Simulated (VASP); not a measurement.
# Ge (P6/mmm) in VASP: further runs

Ge is run at these levels: PBE; tasks: single point, relaxation of shape and atoms at fixed volume.

All numbers are computed with VASP 6.6.1; they aren't measurements. Logs are shortened: lines on timing, memory, paths and dates and some standing lists are left out, and cuts for length are marked.

### 1 The cell of the first run

It takes space group P6/mmm (No. 191, hexagonal). The conventional cell has a = 2.404 Å, b = 2.404 Å, c = 2.247 Å, α = 90.00°, β = 90.00°, γ = 120.00°. Ge (site symmetry 6/mmm) has 8 Ge at 2.25 to 2.40 Å within 3.0 Å.

This isn't the form of Ge at room conditions, which is diamond.

### 2 Single point, PBE

INCAR

```
ALGO = Normal ; EDIFF = 1E-6
ENCUT = 500 ; GGA = PE
GGA_COMPAT = False ; ISIF = 2
ISMEAR = -1 ; LASPH = True
LCHARG = False ; LREAL = False
LWAVE = False ; NBANDS = 13
NELM = 120 ; PREC = Accurate
SIGMA = 0.1
```

KPOINTS

```
k-points
0
Gamma
  17 17 15
```

POSCAR

```
Ge
1.0
    2.4040277781      0.0000000000      0.0000000000
   -1.2020138890      2.0819491272      0.0000000000
    0.0000000000      0.0000000000      2.2469679980
Ge
1
Direct
    0.0000000000      0.0000000000      0.0000000000
```

Potentials or basis: VASP PAW PBE potentials, release 64 (Ge_d).

The run is started by

```console
$ cat potpaw_PBE.64/Ge_d/POTCAR > POTCAR
$ mpirun -np 1 vasp_std > vasp.out
```

OUTCAR:

```text
EDIFF = 1E-6
   ENCUT = 500
   GGA = PE
   ISIF = 2
   ISMEAR = -1
   LASPH = True
   LREAL = False
   NELM = 120
   PREC = Accurate

 ion  position               nearest neighbor table
   1  0.000  0.000  0.000-

  LATTYP: Found a hexagonal cell.
 ALAT       =     2.4040277781
 C/A-ratio  =     0.9346680677

  Lattice vectors:

 A1 = (   2.4040277781,   0.0000000000,   0.0000000000)
 A2 = (  -1.2020138890,   2.0819491272,   0.0000000000)
 A3 = (   0.0000000000,   0.0000000000,   2.2469679980)

Analysis of symmetry for initial positions (statically):
=====================================================================
 Subroutine PRICEL returns:
 Original cell was already a primitive cell.

 Routine SETGRP: Setting up the symmetry group for a
 hexagonal supercell.

 Subroutine GETGRP returns: Found 24 space group operations
 (whereof 24 operations were pure point group operations)
 out of a pool of 24 trial point group operations.

The static configuration has the point symmetry D_6h.

Analysis of symmetry for dynamics (positions and initial velocities):
=====================================================================
 Subroutine PRICEL returns:
 Original cell was already a primitive cell.

 Routine SETGRP: Setting up the symmetry group for a
 hexagonal supercell.

 Subroutine GETGRP returns: Found 24 space group operations
 (whereof 24 operations were pure point group operations)
 out of a pool of 24 trial point group operations.

The dynamic configuration has the point symmetry D_6h.

 Subroutine INISYM returns: Found 24 space group operations
 (whereof 24 operations are pure point group operations),
 and found     1 'primitive' translations

----------------------------------------------------------------------------------------

                                     Primitive cell

  volume of cell :      11.2462

  direct lattice vectors                    reciprocal lattice vectors
     2.404027778  0.000000000  0.000000000     0.415968571  0.240159567  0.000000000
    -1.202013889  2.081949127  0.000000000     0.000000000  0.480319133  0.000000000
     0.000000000  0.000000000  2.246967998     0.000000000  0.000000000  0.445044167

  length of vectors
     2.404027778  2.404027778  2.246967998     0.480319133  0.480319133  0.445044167

  position of ions in fractional coordinates (direct lattice)
     0.000000000  0.000000000  0.000000000

  ion indices of the primitive-cell ions
   primitive index   ion index
                 1           1

----------------------------------------------------------------------------------------

 KPOINTS: k-points

Automatic generation of k-mesh.
 Grid dimensions read from file:
 generate k-points for:   17   17   15

 Generating k-lattice:

  Cartesian coordinates                     Fractional coordinates (reciprocal lattice)
     0.024468739  0.014127033  0.000000000     0.058823529  0.000000000  0.000000000
     0.000000000  0.028254067  0.000000000     0.000000000  0.058823529  0.000000000
     0.000000000  0.000000000  0.029669611     0.000000000  0.000000000  0.066666667

  Length of vectors
     0.028254067  0.028254067  0.029669611

  Shift w.r.t. Gamma in fractional coordinates (k-lattice)
     0.000000000  0.000000000  0.000000000

 Subroutine IBZKPT returns following result:
 ===========================================

 Found    264 irreducible k-points:

 Following reciprocal coordinates:
            Coordinates               Weight
  0.000000  0.000000  0.000000      1.000000
  0.058824  0.000000  0.000000      6.000000
  0.117647  0.000000  0.000000      6.000000
  0.176471  0.000000  0.000000      6.000000
  0.235294  0.000000  0.000000      6.000000
  0.294118  0.000000  0.000000      6.000000
[... 16 lines left out ...]
  0.411765  0.117647  0.000000     12.000000
  0.176471  0.176471  0.000000      6.000000
 [... further k-points ...]
   k-points           NKPTS =    264   k-points in BZ     NKDIM =    264   number of bands    NBANDS=     13
   number of dos      NEDOS =    301   number of ions     NIONS =      1
   total plane-waves  NPLWV =   5184
   dimension x,y,z NGX =    18 NGY =   18 NGZ =   16
   dimension x,y,z NGXF=    36 NGYF=   36 NGZF=   32
   ions per type =               1
   NGX,Y,Z   is equivalent  to a cutoff of  12.45, 12.45, 11.84 a.u.
   NGXF,Y,Z  is equivalent  to a cutoff of  24.90, 24.90, 23.68 a.u.
 SYSTEM =  unknown system
   PREC   = accura    normal or accurate (medium, high low for compatibility)
   ISTART =      0    job   : 0-new  1-cont  2-samecut
   ICHARG =      2    charge: 1-file 2-atom 10-const
   ISPIN  =      1    spin polarized calculation?
   LNONCOLLINEAR =      F non collinear calculations
   LSORBIT =      F    spin-orbit coupling
   LASPH  =      T    aspherical Exc in radial PAW
   ENCUT  =  500.0 eV  36.75 Ry    6.06 a.u.   4.38  4.38  4.10*2*pi/ulx,y,z
   NELM   =    120;   NELMIN=  2; NELMDL= -5     # of ELM steps
   EDIFF  = 0.1E-05   stopping-criterion for ELM
   LREAL  =      F    real-space projection
   EDIFFG = 0.1E-04   stopping-criterion for IOM
   NSW    =      0    number of steps for IOM
   IBRION =     -1    ionic relax: 0-MD 1-quasi-New 2-CG
   NFREE  =      0    steps in history (QN), initial steepest desc. (CG)
   ISIF   =      2    stress and relaxation
   ISYM   =      2    0-nonsym 1-usesym 2-fastsym
   POTIM  = 0.5000    time-step for ionic-motion
   TEBEG  =    0.0;   TEEND  =   0.0 temperature during run
   PSTRESS=    0.0 pullay stress
   NELECT =      14.0000    total number of electrons
   NUPDOWN=      -1.0000    fix difference up-down
   EMIN   =  10.00;   EMAX   =-10.00  energy-range for DOS
   EFERMI =   0.00;   METHOD = LEGACY
   ISMEAR =    -1;   SIGMA  =   0.10  broadening in eV -4-tet -1-fermi 0-gaus
   EFERMI_NEDOS =   21; number of points for ismear=-14 and -15
   IALGO  =     38    algorithm
   IMIX   =      4    mixing-type and parameters
     AMIX     =   0.40;   BMIX     =  1.00
     AMIX_MAG =   1.60;   BMIX_MAG =  1.00
  volume/ion in A,a.u.               =      11.25        75.89
  Fermi-wavevector in a.u.,A,eV,Ry     =   1.761092  3.327981 42.197716  3.101445
  Thomas-Fermi vector in A             =   2.829729
   LORBIT       =      0    0 simple, 1 ext, 2 COOP (PROOUT), +10 PAW based schemes
   GGA     = PE    functional components
   LHFCALC =     F    Hartree Fock is set to
   AEXX    =    0.0000 exact exchange contribution
   IVDW    =     0    specifies the selected vdW correction
   LEPSILON=     F    determine dielectric tensor
   LRPA    =     F    only Hartree local field effects (RPA)
 non-spin polarized calculation
  energy-cutoff  :      500.00
  volume of cell :       11.25
 maximum number of plane-waves:       300
 NGX is ok and might be reduce to    18

 number of electron      14.0000025 magnetization

 Free energy of the ion-electron system (eV)
  ---------------------------------------------------
  ext. energy  EPLUGINS =         0.00000000
  ---------------------------------------------------
  free energy    TOTEN  =        -2.34687756 eV

  energy without entropy =       -2.33880200  energy(sigma->0) =       -2.34283978

 E-fermi :  14.0617     XC(G=0): -14.1103

 val. band max:       14.0379721792   @ k =   0.2941   0.1765   0.0667
 cond. band min:      14.1342220700   @ k =   0.3529   0.1765   0.4667
 fundamental gap:      0.0962498908
 Fermi energy:        14.0617387886

 k-point     1 :       0.0000    0.0000    0.0000
  band No.  band energies     occupation
      1     -12.1777      2.00000
      2     -11.7106      2.00000
      3     -11.7106      2.00000
      4     -11.1731      2.00000
      5     -11.1731      2.00000
      6      -4.9441      2.00000
      7      23.7659      0.00000
      8      26.9395      0.00000
      9      27.4321      0.00000
     10      27.4321      0.00000
     11      31.1654      0.00000
     12      31.9399      0.00000
     13      31.9399      0.00000

 k-point     2 :       0.0588    0.0000    0.0000
  band No.  band energies     occupation
      1     -12.1685      2.00000
      2     -11.7166      2.00000
      3     -11.6935      2.00000
      4     -11.1811      2.00000
      5     -11.1749      2.00000
      6      -4.8208      2.00000
      7      23.9035      0.00000
      8      25.3304      0.00000
      9      26.6795      0.00000
     10      27.6027      0.00000
     11      29.7151      0.00000
     12      32.8941      0.00000
     13      34.5918      0.00000

 k-point     3 :       0.1176    0.0000    0.0000
  band No.  band energies     occupation
      1     -12.1437      2.00000
      2     -11.7336      2.00000
      3     -11.6443      2.00000
      4     -11.2042      2.00000
      5     -11.1800      2.00000
      6      -4.4492      2.00000
      7      22.3656      0.00000
      8      24.3140      0.00000
      9      25.2627      0.00000
     10      27.1172      0.00000
     11      29.4817      0.00000
     12      34.9160      0.00000
     13      37.3146      0.00000

 k-point     4 :       0.1765    0.0000    0.0000
  band No.  band energies     occupation
      1     -12.1106      2.00000
      2     -11.7576      2.00000
      3     -11.5693      2.00000
      4     -11.2389      2.00000
      5     -11.1878      2.00000
      6      -3.8250      2.00000
      7      19.1564      0.00000
      8      23.8308      0.00000
      9      24.9904      0.00000
     10      26.3966      0.00000
     11      29.8144      0.00000
     12      37.3549      0.00000
     13      39.5563      0.00000

 k-point     5 :       0.2353    0.0000    0.0000
  band No.  band energies     occupation
      1     -12.0802      2.00000
      2     -11.7811      2.00000
      3     -11.4777      2.00000
      4     -11.2805      2.00000
      5     -11.1971      2.00000
      6      -2.9438      2.00000
      7      16.0172      0.00000
      8      22.5531      0.00000
      9      25.7042      0.00000
     10      25.9206      0.00000
     11      30.3819      0.00000
     12      40.0312      0.00000
     13      41.7628      0.00000

 k-point     6 :       0.2941    0.0000    0.0000
  band No.  band energies     occupation
      1     -12.0641      2.00000
      2     -11.7940      2.00000
      3     -11.3816      2.00000
      4     -11.3230      2.00000
      5     -11.2068      2.00000
      6      -1.8037      2.00000
      7      13.0335      1.99993
      8      21.4882      0.00000
      9      25.1171      0.00000
     10      27.0852      0.00000
     11      31.1312      0.00000
     12      42.6678      0.00000
     13      42.8422      0.00000

 k-point     7 :       0.3529    0.0000    0.0000
  band No.  band energies     occupation
      1     -12.0660      2.00000
      2     -11.7923      2.00000
      3     -11.3610      2.00000
      4     -11.2942      2.00000
      5     -11.2155      2.00000
      6      -0.4058      2.00000
      7      10.2385      2.00000
      8      20.6666      0.00000
      9      24.6650      0.00000
     10      28.4489      0.00000
     11      32.0354      0.00000
     12      40.0269      0.00000
     13      41.5455      0.00000
[... 193 lines left out ...]
 k-point    20 :       0.2353    0.1176    0.0000
  band No.  band energies     occupation
      1     -12.0278      2.00000
      2     -11.7912      2.00000
      3     -11.3946      2.00000
      4     -11.3260      2.00000
      5     -11.2199      2.00000
      6      -1.4205      2.00000
      7      13.3513      1.99836
      8      17.4574      0.00000
      9      27.4751      0.00000
     10      29.2106      0.00000
     11      31.7503      0.00000
     12      38.3384      0.00000
     13      42.9940      0.00000

 k-point    21 :       0.2941    0.1176    0.0000
  band No.  band energies     occupation
      1     -12.0187      2.00000
      2     -11.7861      2.00000
      3     -11.3580      2.00000
      4     -11.3295      2.00000
      5     -11.2314      2.00000
      6      -0.0219      2.00000
      7      10.5843      2.00000
      8      16.6927      0.00000
      9      28.8342      0.00000
     10      28.9742      0.00000
     11      32.4883      0.00000
     12      40.3471      0.00000
     13      40.5012      0.00000

 k-point    22 :       0.3529    0.1176    0.0000
  band No.  band energies     occupation
      1     -12.0222      2.00000
      2     -11.7731      2.00000
      3     -11.3819      2.00000
      4     -11.2802      2.00000
      5     -11.2401      2.00000
      6       1.6280      2.00000
      7       8.0122      2.00000
      8      16.1812      0.00000
      9      28.7324      0.00000
     10      30.3098      0.00000
     11      33.4067      0.00000
     12      38.0140      0.00000
     13      39.8277      0.00000

 k-point    23 :       0.4118    0.1176    0.0000
  band No.  band energies     occupation
      1     -12.0273      2.00000
      2     -11.7633      2.00000
      3     -11.3946      2.00000
      4     -11.2536      2.00000
      5     -11.2448      2.00000
      6       3.5222      2.00000
      7       5.6549      2.00000
      8      15.9242      0.00000
      9      28.5931      0.00000
     10      31.5779      0.00000
     11      34.1963      0.00000
     12      36.3177      0.00000
     13      38.6380      0.00000

 k-point    24 :       0.1765    0.1765    0.0000
  band No.  band energies     occupation
      1     -12.0162      2.00000
      2     -11.7889      2.00000
      3     -11.4175      2.00000
      4     -11.3188      2.00000
      5     -11.2229      2.00000
      6      -1.5468      2.00000
      7      14.7780      0.00155
      8      15.8627      0.00000
      9      27.3518      0.00000
     10      30.2987      0.00000
     11      32.7479      0.00000
     12      35.9981      0.00000
     13      44.6550      0.00000

 [... further k-points ...]
[... 5 lines left out ...]
  --------------------------------------------------------------------------------------
  -------------------------------------------------------------------------------------
  Total        8.8949187      8.8949187      8.8527303      0.0000000      0.0000000     -0.0000000
  in kB     1267.2026863   1267.2026863   1261.1923613      0.0000000      0.0000000     -0.0000000
  external PRESSURE =    1265.1992446 kB  Pullay stress =       0.0000000 kB

 VOLUME and BASIS-vectors are now :
 -----------------------------------------------------------------------------
  energy-cutoff  :      500.00
  volume of cell :       11.25
      direct lattice vectors                 reciprocal lattice vectors
     2.404027778  0.000000000  0.000000000     0.415968571  0.240159567  0.000000000
    -1.202013889  2.081949127  0.000000000     0.000000000  0.480319133  0.000000000
     0.000000000  0.000000000  2.246967998     0.000000000  0.000000000  0.445044167

 POSITION                                       TOTAL-FORCE (eV/Angst)
 -----------------------------------------------------------------------------------
      0.00000      0.00000      0.00000         0.000000      0.000000      0.000000
 -----------------------------------------------------------------------------------
    total drift:                                0.000000      0.000000      0.000000

  FREE ENERGIE OF THE ION-ELECTRON SYSTEM (eV)
  ---------------------------------------------------
  free  energy   TOTEN  =        -2.3468775583 eV

  energy  without entropy=       -2.3388019999  energy(sigma->0) =       -2.34283978
```

It took 20 s on 1 thread of Intel Xeon 8481C, shared host; peak memory 0.14 GiB.

Results:

```yaml
Free_energy: -2.3469 eV
Pressure: 126.5 GPa
Band_gap_on_the_k_mesh: zero (bands 7 and 8 overlap by 15.17 eV)
```

Stress tensor (GPa, compression positive):
```
126.72   0.00   0.00
  0.00 126.72   0.00
  0.00   0.00 126.12
```

Caveat: the cell stands under pressure.

### 3 Relaxation of shape and atoms at fixed volume, PBE

This run uses another cell than the first one, of 13.19 Å³/atom.

INCAR

```
SYSTEM = Ge
PREC = Accurate
ENCUT = 500
EDIFF = 1E-7
ISMEAR = -1
SIGMA = 0.1
LREAL = .False.
LASPH = .True.
NELM = 120
ALGO = Normal
ISIF = 4
LWAVE = .False.
LCHARG = .False.
GGA = PE
IBRION = 2
NSW = 50
EDIFFG = -0.005
GGA_COMPAT = .False.
NELMIN = 4
```

KPOINTS

```
regular mesh
0
Gamma
  17 17 15
  0 0 0
```

POSCAR

```
Ge
1.0
    2.5326902425      0.0000000000      0.0000000000
   -1.2663451212      2.1933740900      0.0000000000
    0.0000000000      0.0000000000      2.3735184663
Ge
1
Direct
    0.0000000000      0.0000000000      0.0000000000
```

Potentials or basis: VASP PAW PBE potentials, release 64 (Ge_d).

The run is started by

```console
$ cat potpaw_PBE.64/Ge_d/POTCAR > POTCAR
$ mpirun -np 1 vasp_std > vasp.out
```

Run time: 1.7 min. Hardware: 1 thread of Intel Xeon (Emerald Rapids), shared host; peak memory 0.14 GiB.

It converged, with:

```yaml
Free_energy: -3.4414 eV
Energy_gained_by_relaxing: 0.1 meV/atom
Ionic_steps: 3
Pressure_after_relaxing: 61.6 GPa
Band_gap_on_the_k_mesh: zero (bands 7 and 8 overlap by 13.38 eV)
```

Final structure:
```yaml
crystal:
  lattice:
    - [2.53474, 0.00000, 0.00000]
    - [-1.26737, 2.19515, 0.00000]
    - [0.00000, 0.00000, 2.36967]
  atoms:
    - { symbol: Ge, position: [0.00000, 0.00000, 0.00000] }
```

Levels at points of the mesh, in eV from the Fermi level:
| k point | band 3 | band 4 | band 5 | band 6 | band 7 | band 8 | band 9 | band 10 | band 11 |
| --- | --- | --- | --- | --- | --- | --- | --- | --- | --- |
| (0.00, 0.00, 0.00) | -25.29 | -24.92 | -24.92 | -16.93 | 8.75 | 11.61 | 11.61 | 11.92 | 16.60 |

The gap in the log of VASP goes by the Fermi energy; the results here count the filled bands.